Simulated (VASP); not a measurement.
# CaB2 (P6/mmm) in VASP: further runs, part 2 of 2

VASP 6.6.1. Earlier steps stand in the parts before.

**3. Single point, PBE**

INCAR

```
ALGO = Normal
EDIFF = 1E-6
ENCUT = 500
GGA = PE
GGA_COMPAT = False
ISIF = 2
ISMEAR = 0
ISYM = 0
LASPH = True
LCHARG = False
LREAL = False
LWAVE = False
NBANDS = 15
NELM = 120
PREC = Accurate
SIGMA = 0.1
```

KPOINTS

```
k-points
0
Gamma
  2 5 1
```

POSCAR

```
CaB2
1.0
    3.2264302843      0.0000000000      0.0000000000
   -1.6132151421      2.7941705897      0.0000000000
    0.0000000000      0.0000000000      4.0673920000
Ca B
1 2
Direct
    0.0000000000      0.0000000000      0.0000000000
    0.3333333333      0.6666666667      0.5000000000
    0.6666666667      0.3333333333      0.5000000000
```

Potentials or basis: VASP PAW PBE potentials, release 64 (Ca_sv, B).

Launch:

```sh
$ cat potpaw_PBE.64/Ca_sv/POTCAR potpaw_PBE.64/B/POTCAR > POTCAR
$ mpirun -np 1 vasp_std > vasp.out
```

OUTCAR:

```text
EDIFF = 1E-6
   ENCUT = 500
   GGA = PE
   ISIF = 2
   ISMEAR = 0
   ISYM = 0
   LASPH = True
   LREAL = False
   NELM = 120
   PREC = Accurate

 ion  position               nearest neighbor table
   1  0.000  0.000  0.000-
   2  0.333  0.667  0.500-   3 1.86   3 1.86   3 1.86
   3  0.667  0.333  0.500-   2 1.86   2 1.86   2 1.86

IMPORTANT INFORMATION: All symmetrisations will be switched off!
NOSYMM: (Re-)initialisation of all symmetry stuff for point group C_1.

----------------------------------------------------------------------------------------

                                     Primitive cell

  volume of cell :      36.6683

  direct lattice vectors                    reciprocal lattice vectors
     3.226430284  0.000000000  0.000000000     0.309940061  0.178943978  0.000000000
    -1.613215142  2.794170590  0.000000000     0.000000000  0.357887956  0.000000000
     0.000000000  0.000000000  4.067392000     0.000000000  0.000000000  0.245857788

  length of vectors
     3.226430284  3.226430284  4.067392000     0.357887956  0.357887956  0.245857788

  position of ions in fractional coordinates (direct lattice)
     0.000000000  0.000000000  0.000000000
     0.333333333  0.666666667  0.500000000
     0.666666667  0.333333333  0.500000000

  ion indices of the primitive-cell ions
   primitive index   ion index
                 1           1
                 2           2
                 3           3

----------------------------------------------------------------------------------------

 KPOINTS: k-points

Automatic generation of k-mesh.
 Grid dimensions read from file:
 generate k-points for:    2    5    1

 Generating k-lattice:

  Cartesian coordinates                     Fractional coordinates (reciprocal lattice)
     0.154970031  0.089471989  0.000000000     0.500000000 -0.000000000  0.000000000
     0.000000000  0.071577591  0.000000000     0.000000000  0.200000000  0.000000000
     0.000000000  0.000000000  0.245857788     0.000000000  0.000000000  1.000000000

[... 90 lines left out ...]
 non-spin polarized calculation
 Gauss-broadening in eV      SIGMA  =   0.10
  energy-cutoff  :      500.00
  volume of cell :       36.67
 maximum number of plane-waves:       942
 NGX is ok and might be reduce to    24
   NGX = 11   NGY = 11   NGZ = 15

 number of electron      16.0000004 magnetization

 Free energy of the ion-electron system (eV)
  ---------------------------------------------------
  ext. energy  EPLUGINS =         0.00000000
  ---------------------------------------------------
  free energy    TOTEN  =       -14.78454533 eV

  energy without entropy =      -14.76950700  energy(sigma->0) =      -14.77702617

 E-fermi :   5.1686     XC(G=0): -10.7492

 val. band max:        5.1590118584   @ k =   0.0000   0.0000   0.0000
 cond. band min:       5.6834054919   @ k =   0.5000  -0.0000   0.0000
 fundamental gap:      0.5243936335
 Fermi energy:         5.1685757585

 k-point     1 :       0.0000    0.0000    0.0000
  band No.  band energies     occupation
      1     -35.0679      2.00000
      2     -15.9930      2.00000
      3     -15.9278      2.00000
      4     -15.8932      2.00000
      5      -5.6190      2.00000
      6       2.9359      2.00000
      7       5.1218      1.49161
      8       5.1314      1.40080
      9       5.1590      1.10759
     10      10.0308      0.00000
     11      10.0496      0.00000
     12      10.9262      0.00000
     13      10.9479      0.00000
     14      11.6615      0.00000
[... 77 lines left out ...]
      2     -16.6267      2.00000
      3     -16.1281      2.00000
      4     -15.8311      2.00000
      5      -2.4061      2.00000
      6      -0.9565      2.00000
      7       2.9692      2.00000
      8       3.4045      2.00000
      9       6.3053      0.00000
     10       7.2366      0.00000
     11      10.1475      0.00000
     12      10.8122      0.00000
     13      11.4027      0.00000
     14      12.7268      0.00000
     15      13.7741      0.00000

------------------------ aborting loop because EDIFF is reached ----------------------------------------

  FORCE on cell =-STRESS in cart. coord.  units (eV):
  Direction    XX          YY          ZZ          XY          YZ          ZX
  --------------------------------------------------------------------------------------
  -------------------------------------------------------------------------------------
  Total       -2.1244114     -3.4303486      2.7146157      0.0018518      0.0000012     -0.0000000
  in kB      -92.8235066   -149.8848057    118.6117500      0.0809120      0.0000539     -0.0000015
  external PRESSURE =     -41.3655208 kB  Pullay stress =       0.0000000 kB

 VOLUME and BASIS-vectors are now :
 -----------------------------------------------------------------------------
  energy-cutoff  :      500.00
  volume of cell :       36.67
      direct lattice vectors                 reciprocal lattice vectors
     3.226430284  0.000000000  0.000000000     0.309940061  0.178943978  0.000000000
    -1.613215142  2.794170590  0.000000000     0.000000000  0.357887956  0.000000000
     0.000000000  0.000000000  4.067392000     0.000000000  0.000000000  0.245857788

 POSITION                                       TOTAL-FORCE (eV/Angst)
 -----------------------------------------------------------------------------------
      0.00000      0.00000      0.00000        -0.000000      0.000000     -0.000002
     -0.00000      1.86278      2.03370         0.036529     -0.063886      0.000001
      1.61322      0.93139      2.03370        -0.036529      0.063886      0.000001
 -----------------------------------------------------------------------------------
    total drift:                               -0.000000      0.000000     -0.000002

  FREE ENERGIE OF THE ION-ELECTRON SYSTEM (eV)
  ---------------------------------------------------
  free  energy   TOTEN  =       -14.7845453304 eV

  energy  without entropy=      -14.7695070029  energy(sigma->0) =      -14.77702617
```

stdout:

```text
POSCAR found type information on POSCAR CaB
 POSCAR found :  2 types and       3 ions
 scaLAPACK will be used
 LDA part: xc-table for (Slater+PW92), standard interpolation
 -----------------------------------------------------------------------------
|                                                                             |
|           W    W    AA    RRRRR   N    N  II  N    N   GGGG   !!!           |
|           W    W   A  A   R    R  NN   N  II  NN   N  G    G  !!!           |
|           W    W  A    A  R    R  N N  N  II  N N  N  G       !!!           |
|           W WW W  AAAAAA  RRRRR   N  N N  II  N  N N  G  GGG   !            |
|           WW  WW  A    A  R   R   N   NN  II  N   NN  G    G                |
|           W    W  A    A  R    R  N    N  II  N    N   GGGG   !!!           |
|                                                                             |
|     Your reciprocal lattice and k-lattice belong to different lattice       |
|     classes:                                                                |
|                                                                             |
|        The reciprocal lattice is hexagonal,                                 |
|        whereas your k-lattice is simple monoclinic.                         |
|                                                                             |
|     Results are often still useful ...                                      |
|                                                                             |
 -----------------------------------------------------------------------------

 POSCAR, INCAR and KPOINTS ok, starting setup
 FFT: planning ... GRIDC
 FFT: planning ... GRID_SOFT
 FFT: planning ... GRID
 WAVECAR not read
 entering main loop
```

Wall time 4.4 s (1 thread of Intel Xeon Platinum 8488C (Sapphire Rapids), shared host); peak memory 0.14 GiB.

Results:

```yaml
Free_energy: -14.7845 eV
Pressure: -4.1 GPa
Largest_force: 0.074 eV/Å
```

Forces in eV/Å, atoms in the order of the input:
```
Ca   0.000  0.000  0.000
B    0.037 -0.064  0.000
B   -0.037  0.064  0.000
```

Caveat: the k points lie up to 1.54 Å⁻¹ apart.

**4. Single point, PBE**

INCAR

```
SYSTEM = CaB2
  PREC = Accurate
  ENCUT = 500
  EDIFF = 1E-6
  ISMEAR = -5
  SIGMA = 0.1
  LREAL = .FALSE.
  LASPH = .TRUE.
  NELM = 120
  ALGO = Normal
  ISIF = 2
  LWAVE = .FALSE.
  LCHARG = .FALSE.
  GGA = PE
  NBANDS = 15
  GGA_COMPAT = .FALSE.
```

KPOINTS

```
regular mesh
0
G
  3 3 2
  0 0 0
```

POSCAR is that of step 3.

Potentials or basis: VASP PAW PBE potentials, release 64 (Ca_sv, B).

Launch:

```sh
$ cat potpaw_PBE.64/Ca_sv/POTCAR potpaw_PBE.64/B/POTCAR > POTCAR
$ mpirun -np 1 vasp_std > vasp.out
```

OUTCAR:

```text
SYSTEM = CaB2
   PREC = Accurate
   ENCUT = 500
   EDIFF = 1E-6
   ISMEAR = -5
   LREAL = .FALSE.
   LASPH = .TRUE.
   NELM = 120
   ISIF = 2
   GGA = PE

 ion  position               nearest neighbor table
   1  0.000  0.000  0.000-
   2  0.333  0.667  0.500-   3 1.86   3 1.86   3 1.86
   3  0.667  0.333  0.500-   2 1.86   2 1.86   2 1.86

  LATTYP: Found a hexagonal cell.
 ALAT       =     3.2264302843
 C/A-ratio  =     1.2606477257

  Lattice vectors:

 A1 = (   3.2264302843,   0.0000000000,   0.0000000000)
 A2 = (  -1.6132151421,   2.7941705897,   0.0000000000)
 A3 = (   0.0000000000,   0.0000000000,   4.0673920000)

Analysis of symmetry for initial positions (statically):
=====================================================================
 Subroutine PRICEL returns:
 Original cell was already a primitive cell.

 Routine SETGRP: Setting up the symmetry group for a
 hexagonal supercell.

 Subroutine GETGRP returns: Found 24 space group operations
 (whereof 24 operations were pure point group operations)
[... 163 lines left out ...]
      5      -5.7196      2.00000
      6       2.8844      2.00000
      7       5.0467      1.69092
      8       5.0522      1.46164
      9       5.0522      0.00000
     10      10.0346      0.00000
     11      10.0346      0.00000
     12      10.8928      0.00000
     13      11.5809      0.00000
     14      11.7339      0.00000
[... 77 lines left out ...]
      2     -16.4258      2.00000
      3     -16.4258      2.00000
      4     -15.9811      2.00000
      5      -1.4890      2.00000
      6      -1.4890      2.00000
      7       1.2961      2.00000
      8       4.2988      2.00000
      9       4.2988      0.92751
     10      10.5242      0.00000
     11      11.3637      0.00000
     12      11.3637      0.00000
     13      11.8023      0.00000
     14      11.8023      0.00000
     15      13.0522      0.00000

------------------------ aborting loop because EDIFF is reached ----------------------------------------

  FORCE on cell =-STRESS in cart. coord.  units (eV):
  Direction    XX          YY          ZZ          XY          YZ          ZX
  --------------------------------------------------------------------------------------
  -------------------------------------------------------------------------------------
  Total       -0.6357915     -0.6357915      1.0288183     -0.0000000      0.0000000      0.0000000
  in kB      -27.7801149    -27.7801149     44.9529322     -0.0000000      0.0000000      0.0000000
  external PRESSURE =      -3.5357658 kB  Pullay stress =       0.0000000 kB

 VOLUME and BASIS-vectors are now :
 -----------------------------------------------------------------------------
  energy-cutoff  :      500.00
  volume of cell :       36.67
      direct lattice vectors                 reciprocal lattice vectors
     3.226430284  0.000000000  0.000000000     0.309940061  0.178943978  0.000000000
    -1.613215142  2.794170590  0.000000000     0.000000000  0.357887956  0.000000000
     0.000000000  0.000000000  4.067392000     0.000000000  0.000000000  0.245857788

 POSITION                                       TOTAL-FORCE (eV/Angst)
 -----------------------------------------------------------------------------------
      0.00000      0.00000      0.00000        -0.000000     -0.000000      0.000000
     -0.00000      1.86278      2.03370        -0.000000     -0.000000     -0.000000
      1.61322      0.93139      2.03370         0.000000      0.000000      0.000000
 -----------------------------------------------------------------------------------
    total drift:                               -0.000000      0.000000      0.000000

  FREE ENERGIE OF THE ION-ELECTRON SYSTEM (eV)
  ---------------------------------------------------
  free  energy   TOTEN  =       -15.4356950919 eV

  energy  without entropy=      -15.4356950919  energy(sigma->0) =      -15.43569509
```

OSZICAR:

```text
N       E                     dE             d eps       ncg     rms          rms(c)
DAV:   1     0.896555170760E+02    0.89656E+02   -0.76206E+03   180   0.994E+02
DAV:   2    -0.132608562143E+02   -0.10292E+03   -0.96485E+02   208   0.253E+02
DAV:   3    -0.162408037947E+02   -0.29799E+01   -0.29499E+01   266   0.413E+01
[... 13 lines left out ...]
DAV:  17    -0.154357647909E+02    0.51770E-03   -0.25550E-05   246   0.313E-02    0.119E-03
DAV:  18    -0.154356597916E+02    0.10500E-03   -0.14045E-06   178   0.711E-03    0.976E-04
DAV:  19    -0.154356756798E+02   -0.15888E-04   -0.60043E-08   111   0.192E-03    0.494E-04
DAV:  20    -0.154356944279E+02   -0.18748E-04   -0.14041E-08    90   0.978E-04    0.166E-04
DAV:  21    -0.154356950919E+02   -0.66397E-06   -0.23797E-09    90   0.383E-04
   1 F= -.15435695E+02 E0= -.15435695E+02  d E =0.000000E+00
```

stdout:

```text
POSCAR found type information on POSCAR CaB
 POSCAR found :  2 types and       3 ions
 scaLAPACK will be used
 LDA part: xc-table for (Slater+PW92), standard interpolation
 POSCAR, INCAR and KPOINTS ok, starting setup
 FFT: planning ... GRIDC
 FFT: planning ... GRID_SOFT
 FFT: planning ... GRID
 WAVECAR not read
 entering main loop
 -----------------------------------------------------------------------------
|                                                                             |
|           W    W    AA    RRRRR   N    N  II  N    N   GGGG   !!!           |
|           W    W   A  A   R    R  NN   N  II  NN   N  G    G  !!!           |
|           W    W  A    A  R    R  N N  N  II  N N  N  G       !!!           |
|           W WW W  AAAAAA  RRRRR   N  N N  II  N  N N  G  GGG   !            |
|           WW  WW  A    A  R   R   N   NN  II  N   NN  G    G                |
|           W    W  A    A  R    R  N    N  II  N    N   GGGG   !!!           |
|                                                                             |
|     Tetrahedron method does not include variations of the Fermi             |
|     occupations, so forces and stress will be inaccurate. We suggest        |
|     using a different smearing scheme ISMEAR = 1 or 2 for metals in         |
|     relaxations.                                                            |
|                                                                             |
 -----------------------------------------------------------------------------
```

It took 6 s on 1 thread of Intel Xeon Platinum 8488C (Sapphire Rapids), shared host; peak memory 0.14 GiB.

Results:

```yaml
Free_energy: -15.4357 eV
Pressure: -0.4 GPa
Band_gap_on_the_k_mesh: zero (bands 8 and 9 overlap by 1.34 eV)
```

Stress tensor (GPa, compression positive):
```
-2.78  0.00  0.00
 0.00 -2.78  0.00
 0.00  0.00  4.50
```

Caveat: the k points lie up to 0.77 Å⁻¹ apart, too coarse for converged energies and pressures of a metal; tetrahedron occupations give inexact forces and stress in metals.

**5. Summary**

| k mesh | smearing | gap on the mesh (eV) | pressure (GPa) |
| --- | --- | --- | --- |
| 3 × 3 × 2 | methfessel-paxton 0.1 eV | none | -1.7 |
| 2 × 5 × 1 | gaussian 0.1 eV | - | -4.1 |
| 3 × 3 × 2 | tetrahedron | none | -0.4 |

Alike in all rows: task single point; level PBE; potentials or basis VASP PAW PBE potentials, release 64 (Ca_sv, B); no spin polarisation; cell as given; cutoff (eV) 500.

Caveats: all runs use coarse meshes; tetrahedron occupations give inexact forces and stress in metals (at least some runs).

Total energies depend on the potentials used, so only differences within one code and one set of settings carry meaning.
